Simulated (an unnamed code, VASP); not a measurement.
**Two plane-wave programs on TiAl2**

Contents of INCAR:

```
SYSTEM = TiAl2
ALGO = Normal
EDIFF = 1E-7
ENCUT = 520
GGA = PS
ISIF = 2
ISMEAR = 0
LASPH = .True.
LCHARG = .False.
LREAL = .False.
LWAVE = .False.
NBANDS = 27
NELM = 60
PREC = Accurate
SIGMA = 0.1
```

File KPOINTS:

```
k-points
0
Gamma
  4 4 4
  0 0 0
```

Contents of POSCAR:

```
TiAl2
1.0
    1.9867915778     -5.9691929361      0.0021354797
    2.0411216255      5.9869778689      0.0550771964
    0.0582589234      0.0176473848      4.1238670175
Ti Al
2 4
Direct
    0.6530810729      0.3572978994      0.0026407882
    0.3501598926      0.6465156491      0.0070038384
    0.0092213345      0.0099272757      0.0186379063
    0.8202782781      0.1715917735      0.5079580568
    0.1578646697      0.8280382120      0.5059967050
    0.4933251039      0.4923950543      0.4865820119
```

Input for the unnamed code:

```yaml
crystal:
  lattice:
    - [1.9867915778, -5.9691929361, 0.0021354797]
    - [2.0411216255, 5.9869778689, 0.0550771964]
    - [0.0582589234, 0.0176473848, 4.1238670175]
  atoms:
    - { symbol: Ti, position: [0.6530810729, 0.3572978994, 0.0026407882] }
    - { symbol: Ti, position: [0.3501598926, 0.6465156491, 0.0070038384] }
    - { symbol: Al, position: [0.0092213345, 0.0099272757, 0.0186379063] }
    - { symbol: Al, position: [0.8202782781, 0.1715917735, 0.5079580568] }
    - { symbol: Al, position: [0.1578646697, 0.828038212, 0.505996705] }
    - { symbol: Al, position: [0.4933251039, 0.4923950543, 0.4865820119] }
basis:
  ecutwfc: 420
kpoints:
  mp_grid: { grid: [4, 4, 4] }
hamiltonian:
  xc: pbesol
scf:
  occupations: { method: gaussian, width: 0.1 }
output:
  forces: true
  stress: true
  eigenvalues: true
```

Change from the starting cell: kmesh displaced: [4, 4, 4] Gamma-centred.

Alike in both runs: task single point; functional PBEsol; k mesh 4 × 4 × 4; occupations gaussian, width 0.1 eV; no spin polarisation.

```csv
,VASP,unnamed code
version,VASP 6.6.1,unnamed code
potentials or method,"VASP PAW PBE potentials, release 64 (Ti_sv, Al), cutoff 520 eV","scalar-relativistic, plane waves, PAW"
valence electrons in the cell,36,36
```

```tsv
	VASP	unnamed code	unnamed code less VASP
gap on the k mesh at the Fermi level (eV)	none	none	-
pressure (GPa)	-4.9	-5.0	-0.09
traceless stress, the component that is largest in VASP (GPa)	3.42	3.42	-0.001
rms of the force components (eV/Å)	0.488	0.486	-0.0016
```

VASP's potentials were made for PBE, not for PBEsol. Atom by atom the forces differ by 0.002 eV/Å (rms over components). A gap of «none» marks a metal or a gap that the smearing closes. The functional is the same, so the differences come from potentials, cutoffs and numerics.

The k mesh is coarse, so the values compare programs but aren't converged.

Time and hardware:

|  | unnamed code | VASP |
| --- | --- | --- |
| wall time | 3.9 s | not given |
| run on | 1 thread | 1 core |
| processor | Intel Xeon 6975P-C (Granite Rapids) | AMD EPYC 9R45 (Zen 5) |
| launch command | `dft run input.yaml --threads 1 --pin off --max-ram 2560MiB --backend cpu --events-out ev --progress --plain --runs-dir out` | `mpirun -np 1 vasp_std > vasp.out` |

Each time is that of a single run on a shared host, so it is rough. A time includes anything else that the run computed. The unnamed code was a development build. These times show the scale of the cost.
